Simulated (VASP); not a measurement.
# MnS (Fm-3m) in VASP: settings compared, part 2 of 2

VASP 6.6.1.

**3. Single point, RPBE, collinear spin, ferromagnetic start**

This run uses another cell than the first one, of 16.96 Å³/atom.

INCAR reads:

```
SYSTEM = MnS
  PREC = Accurate
  ENCUT = 520
  EDIFF = 1E-7
  ISMEAR = -1
  SIGMA = 0.05
  LREAL = .FALSE.
  LASPH = .TRUE.
  NELM = 150
  ALGO = Normal
  ISIF = 2
  LWAVE = .FALSE.
  LCHARG = .FALSE.
  ISPIN = 2
  MAGMOM = 4 0
  LORBIT = 11
  LMAXMIX = 4
  GGA = RP
  NBANDS = 20
```

KPOINTS reads:

```
regular mesh
0
G
  9 9 9
  0 0 0
```

POSCAR reads:

```
MnS
1.0
    0.0000000000      2.5692997390      2.5692997390
    2.5692997390      0.0000000000      2.5692997390
    2.5692997390      2.5692997390      0.0000000000
Mn S
1 1
Direct
    0.0000000000      0.0000000000      0.0000000000
    0.5000000000      0.5000000000      0.5000000000
```

Potentials or basis: VASP PAW PBE potentials, release 64 (Mn_pv, S).

Run with:

```
> cat potpaw_PBE.64/Mn_pv/POTCAR potpaw_PBE.64/S/POTCAR > POTCAR
> mpirun -np 1 vasp_std > vasp.out
```

OUTCAR:

```text
SYSTEM = MnS
   PREC = Accurate
   ENCUT = 520
   EDIFF = 1E-7
   ISMEAR = -1
   LREAL = .FALSE.
   LASPH = .TRUE.
   NELM = 150
   ISIF = 2
   ISPIN = 2
   LORBIT = 11
   GGA = RP

 ion  position               nearest neighbor table
   1  0.000  0.000  0.000-   2 2.57   2 2.57   2 2.57   2 2.57   2 2.57   2 2.57
   2  0.500  0.500  0.500-   1 2.57   1 2.57   1 2.57   1 2.57   1 2.57   1 2.57

  LATTYP: Found a face centered cubic cell.
 ALAT       =     5.1385994780

  Lattice vectors:

 A1 = (   0.0000000000,   2.5692997390,   2.5692997390)
 A2 = (   2.5692997390,   0.0000000000,   2.5692997390)
 A3 = (   2.5692997390,   2.5692997390,   0.0000000000)

Analysis of symmetry for initial positions (statically):
=====================================================================
 Subroutine PRICEL returns:
 Original cell was already a primitive cell.

 Routine SETGRP: Setting up the symmetry group for a
 face centered cubic supercell.

[... 750 lines left out ...]
      5       5.4998      1.00000
      6       5.4998      1.00000
[... 541 lines left out ...]
     19      22.5667      0.00000
     20      22.5667      0.00000

 [... further k-points ...]

------------------------ aborting loop because EDIFF is reached ----------------------------------------

  FORCE on cell =-STRESS in cart. coord.  units (eV):
  Direction    XX          YY          ZZ          XY          YZ          ZX
  --------------------------------------------------------------------------------------
  -------------------------------------------------------------------------------------
  Total        0.6360559      0.6360559      0.6360559     -0.0000000      0.0000000      0.0000000
  in kB       30.0421887     30.0421887     30.0421887     -0.0000000      0.0000000      0.0000000
  external PRESSURE =      30.0421887 kB  Pullay stress =       0.0000000 kB

 VOLUME and BASIS-vectors are now :
 -----------------------------------------------------------------------------
  energy-cutoff  :      520.00
  volume of cell :       33.92
      direct lattice vectors                 reciprocal lattice vectors
     0.000000000  2.569299739  2.569299739    -0.194605554  0.194605554  0.194605554
     2.569299739  0.000000000  2.569299739     0.194605554 -0.194605554  0.194605554
     2.569299739  2.569299739  0.000000000     0.194605554  0.194605554 -0.194605554

 POSITION                                       TOTAL-FORCE (eV/Angst)
 -----------------------------------------------------------------------------------
      0.00000      0.00000      0.00000        -0.000000      0.000000     -0.000000
      2.56930      2.56930      2.56930         0.000000     -0.000000      0.000000
 -----------------------------------------------------------------------------------
    total drift:                               -0.000000      0.000000      0.000000

  FREE ENERGIE OF THE ION-ELECTRON SYSTEM (eV)
  ---------------------------------------------------
  free  energy   TOTEN  =       -13.4486224307 eV

  energy  without entropy=      -13.4417352503  energy(sigma->0) =      -13.44517884

 total charge

# of ion       s       p       d       tot
------------------------------------------
    1        0.217   6.173   4.936  11.326
    2        1.330   2.429   0.000   3.759
--------------------------------------------------
tot          1.547   8.603   4.936  15.086

 magnetization (x)

# of ion       s       p       d       tot
------------------------------------------
    1        0.052   0.042   4.140   4.234
    2        0.027   0.073   0.000   0.100
--------------------------------------------------
tot          0.079   0.115   4.140   4.334
```

OSZICAR:

```text
N       E                     dE             d eps       ncg     rms          rms(c)
DAV:   1     0.156340225945E+03    0.15634E+03   -0.10259E+04  2808   0.995E+02
DAV:   2    -0.654622404011E+01   -0.16289E+03   -0.15341E+03  2952   0.288E+02
DAV:   3    -0.144132959403E+02   -0.78671E+01   -0.77571E+01  3228   0.681E+01
DAV:   4    -0.145079472602E+02   -0.94651E-01   -0.94589E-01  3152   0.762E+00
DAV:   5    -0.145093109832E+02   -0.13637E-02   -0.13637E-02  3192   0.963E-01    0.122E+01
DAV:   6    -0.135042761738E+02    0.10050E+01   -0.54751E+00  3124   0.276E+01    0.115E+01
DAV:   7    -0.134450866983E+02    0.59189E-01   -0.70881E-01  3076   0.108E+01    0.670E+00
DAV:   8    -0.134514239248E+02   -0.63372E-02   -0.38837E-02  3120   0.160E+00    0.358E+00
DAV:   9    -0.134475333300E+02    0.38906E-02   -0.15944E-02  2960   0.120E+00    0.361E-01
DAV:  10    -0.134484922955E+02   -0.95897E-03   -0.32444E-03  2972   0.421E-01    0.142E-01
DAV:  11    -0.134485338617E+02   -0.41566E-04   -0.32300E-04  3056   0.145E-01    0.117E-01
DAV:  12    -0.134485857152E+02   -0.51854E-04   -0.71267E-05  3076   0.780E-02    0.871E-02
DAV:  13    -0.134486082035E+02   -0.22488E-04   -0.99467E-06  3020   0.288E-02    0.517E-02
DAV:  14    -0.134486211717E+02   -0.12968E-04   -0.12854E-05  2928   0.273E-02    0.994E-03
DAV:  15    -0.134486225226E+02   -0.13508E-05   -0.10499E-06  3132   0.911E-03    0.265E-03
DAV:  16    -0.134486224307E+02    0.91826E-07   -0.67516E-08  2480   0.210E-03
   1 F= -.13448622E+02 E0= -.13445179E+02  d E =-.688718E-02  mag=     4.6733
```

stdout:

```text
POSCAR found type information on POSCAR MnS
 POSCAR found :  2 types and       2 ions
 scaLAPACK will be used
 -----------------------------------------------------------------------------
|                                                                             |
|                                                                             |
|     You enforced a specific xc type in the INCAR file but a different       |
|     I HOPE YOU KNOW WHAT YOU ARE DOING!                                     |
|                                                                             |
 -----------------------------------------------------------------------------

 LDA part: xc-table for (Slater+PW92), standard interpolation
 POSCAR, INCAR and KPOINTS ok, starting setup
 FFT: planning ... GRIDC
 FFT: planning ... GRID_SOFT
 FFT: planning ... GRID
 WAVECAR not read
 entering main loop
```

Wall time 81 s (1 thread of Oxide Virtual Turin-like, shared host); peak memory 0.15 GiB.

What came out:

```
Free energy                                           : -13.4486 eV
Pressure                                              : 3.0 GPa
Net moment                                            : 4.67 μB per cell
Site moments                                          : Mn +4.23; S +0.10 μB
Valence electrons inside the program's atomic spheres : Mn 11.33; S 3.76
```

Levels at points of the mesh, in eV from the Fermi level:
Spin up:
```csv
k point,band 10,band 11,band 12,band 13,band 14,band 15
"(0.00, 0.00, 0.00)",-1.97,-1.97,-1.97,2.06,8.61,8.61
```
Spin down:
```csv
k point,band 5,band 6,band 7,band 8,band 9,band 10
"(0.00, 0.00, 0.00)",-1.75,-1.75,-1.75,0.28,0.28,0.28
```

Caveat: the cell stands under pressure; the PAW data sets were made with another functional, which shifts forces and pressure a little; a cell with one magnetic atom can't hold antiferromagnetic order, which such compounds often take; semilocal functionals often make such compounds metallic where correlation or magnetic order opens a gap, which also shifts bond lengths. With open d or f shells a metallic result of RPBE can be an artefact of self-interaction; +U or a hybrid may open a gap.
